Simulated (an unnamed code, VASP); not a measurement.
# One calculation of GaSb, two programs

File INCAR:

```
ALGO = Normal ; DIPOL = 0.5 0.5 0.500
EDIFF = 1E-6 ; ENCUT = 400
GGA = PE ; GGA_COMPAT = False
IDIPOL = 3 ; ISIF = 2
ISMEAR = 0 ; IVDW = 12
LASPH = True ; LCHARG = True
LDIPOL = True ; LELF = True
LREAL = False ; LVACPOTAV = True
LVHAR = True ; LWAVE = False
NBANDS = 16 ; NELM = 120
NELMDL = -8 ; PREC = Accurate
SIGMA = 0.01
```

KPOINTS

```
k-points
0
Gamma
  9 9 1
```

The input POSCAR:

```
GaSb
1.0
    4.3580000000      0.0000000000      0.0000000000
   -2.1790000000      3.7741387097      0.0000000000
    0.0000000000      0.0000000000     28.0000000000
Ga Sb
1 1
Direct
    0.3333333333      0.6666666667      0.5000000000
    0.6666666667      0.3333333333      0.5000000000
```

Input for the unnamed code:

```yaml
crystal:
  lattice:
    - [4.358, 0.0, 0.0]
    - [-2.179, 3.7741387097, 0.0]
    - [0.0, 0.0, 28.0]
  atoms:
    - { symbol: Ga, position: [0.3333333333, 0.6666666667, 0.5] }
    - { symbol: Sb, position: [0.6666666667, 0.3333333333, 0.5] }
  periodic: [true, true, false]
basis:
  ecutwfc: 420
kpoints:
  mp_grid: { grid: [9, 9, 1] }
hamiltonian:
  xc: pbe
  dispersion: d3bj
scf:
  occupations: { method: gaussian, width: 0.01 }
output:
  forces: true
  stress: true
  eigenvalues: true
```

Alike in both runs: task single point; functional PBE; dispersion D3(BJ); k mesh 9 × 9 × 1; occupations gaussian, width 0.01 eV; no spin polarisation.

```csv
,VASP,unnamed code
version,VASP 6.6.1,unnamed code
potentials or method,"VASP PAW PBE potentials, release 64 (Ga_d, Sb), cutoff 400 eV","scalar-relativistic, plane waves, PAW"
valence electrons in the cell,18,28
```

VASP gave:

```
gap on the k mesh at the Fermi level (eV)  : none
work function, face that differs most (eV) : 4.91
```

Question: Estimate the unnamed code's values.

Answer: gap on the k mesh at the Fermi level (eV): none; work function, face that differs most (eV): 4.92.

A gap of «none» marks a metal or a gap that the smearing closes. VASP's potentials hold 18 valence electrons a cell and the unnamed code's 28, so a difference there can come from the potentials and not from the codes.

Neither program's run includes spin-orbit coupling.

Run times:

|  | unnamed code | VASP |
| --- | --- | --- |
| wall time | 11 s | not given |
| run on | 1 thread | 1 core |
| processor | Arm Neoverse V1 | Intel Xeon 8259CL |
| launch command | `dft run input.yaml --threads 1 --pin off --max-ram 3072MiB --backend cpu --events-out ev --progress --plain --runs-dir out` | `mpirun -np 1 vasp_std > vasp.out` |

Each run was timed once on a shared host, so it is rough. A run may also have computed things that aren't shown. The unnamed code was a development build. These times show the scale of the cost.
